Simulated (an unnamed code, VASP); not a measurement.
WS2: VASP beside the unnamed code

File POSCAR:

```
WS2
1.0
    3.1800000000      0.0000000000      0.0000000000
   -1.5900000000      2.7539607840      0.0000000000
    0.0000000000      0.0000000000     12.5000000000
W S
2 4
Direct
    0.6666666667      0.3333333333      0.7500000000
    0.3333333333      0.6666666667      0.2500000000
    0.6666666667      0.3333333333      0.3750000000
    0.3333333333      0.6666666667      0.8750000000
    0.6666666667      0.3333333333      0.1250000000
    0.3333333333      0.6666666667      0.6250000000
```

INCAR.step1

```
  PREC = Accurate
  ENCUT = 520
  EDIFF = 1E-5
  ISMEAR = -1
  SIGMA = 0.05
  LREAL = False
  LASPH = True
  NELM = 80
  ALGO = Normal
  ISIF = 2
  LWAVE = True
  NBANDS = 35
  GGA = PE
  KPAR = 4
```

File INCAR.step2:

```
  PREC = Accurate
  ENCUT = 520
  EDIFF = 1E-6
  ISMEAR = -1
  SIGMA = 0.05
  LREAL = False
  LASPH = True
  NELM = 80
  ALGO = Normal
  ISIF = 2
  LWAVE = False
  LCHARG = True
  GGA = PE
  LHFCALC = True
  AEXX = 0.25
  PRECFOCK = Fast
  LVHAR = True
  NBANDS = 35
  ISTART = 1
  KPAR = 4
```

The input KPOINTS:

```
regular mesh
0
Gamma
  6 6 2
```

input

```
crystal:
  lattice:
    - [3.18, 0.0, 0.0]
    - [-1.59, 2.753960784, 0.0]
    - [0.0, 0.0, 12.5]
  atoms:
    - { symbol: W, position: [0.6666666667, 0.3333333333, 0.75] }
    - { symbol: W, position: [0.3333333333, 0.6666666667, 0.25] }
    - { symbol: S, position: [0.6666666667, 0.3333333333, 0.375] }
    - { symbol: S, position: [0.3333333333, 0.6666666667, 0.875] }
    - { symbol: S, position: [0.6666666667, 0.3333333333, 0.125] }
    - { symbol: S, position: [0.3333333333, 0.6666666667, 0.625] }
hamiltonian:
  xc: pbe0
  pseudopotentials: { kind: paw }
kpoints:
  mp_grid: { grid: [6, 6, 2] }
  band_path:
    path:
      - [[0.0, 0.0, 0.0], [0.5, 0.0, 0.0], [0.3333333333, 0.3333333333, 0.0], [0.0, 0.0, 0.0], [0.0, 0.0, 0.5], [0.5, 0.0, 0.5], [0.3333333333, 0.3333333333, 0.5], [0.0, 0.0, 0.5]]
      - [[0.5, 0.0, 0.5], [0.5, 0.0, 0.0]]
      - [[0.3333333333, 0.3333333333, 0.0], [0.3333333333, 0.3333333333, 0.5]]
    npoints: 4
scf:
  occupations: { method: fermi_dirac, width: 0.05 }
  n_extra_bands: 15
output:
  forces: true
  stress: true
  eigenvalues: true
  fatbands: false
  write_density: true
  write_potential: true
  elf: true
  volumetric_format: npy
```

Alike in both runs: functional PBE0; k mesh 6 × 6 × 2; occupations fermi-dirac, width 0.05 eV; no spin polarisation.

|  | VASP | unnamed code |
| --- | --- | --- |
| version | VASP 6.6.1 | unnamed code |
| potentials or method | VASP PAW PBE potentials, release 64 (W_sv, S) | unnamed-code PAW |
| plane-wave cutoff (eV) | 520 | 420 |
| valence electrons in the cell | 52 | 52 |
| task | single point | band structure |

|  | VASP | unnamed code | unnamed code less VASP |
| --- | --- | --- | --- |
| gap on the k mesh at the Fermi level (eV) | 2.28 | 2.24 | -0.040 |
| least direct gap on the mesh (eV) | 2.91 | 2.87 | -0.033 |
| pressure (GPa) | -2.7 | -2.2 | +0.54 |
| traceless stress, the component that is largest in VASP (GPa) | 1.16 | 1.27 | +0.111 |
| rms of the force components (eV/Å) | 0.183 | 0.158 | -0.0248 |

Atom by atom the forces differ by 0.025 eV/Å (rms over components).

Neither program's run includes spin-orbit coupling.

Time and hardware:

- unnamed code: 79 s of wall time on 1 NVIDIA H100 GPU, with 2 threads of an AMD EPYC 7R13 (Zen 3).

Each time is that of a single run on a shared host, so it is rough. A time includes anything else that the run computed. The unnamed code was a development build.
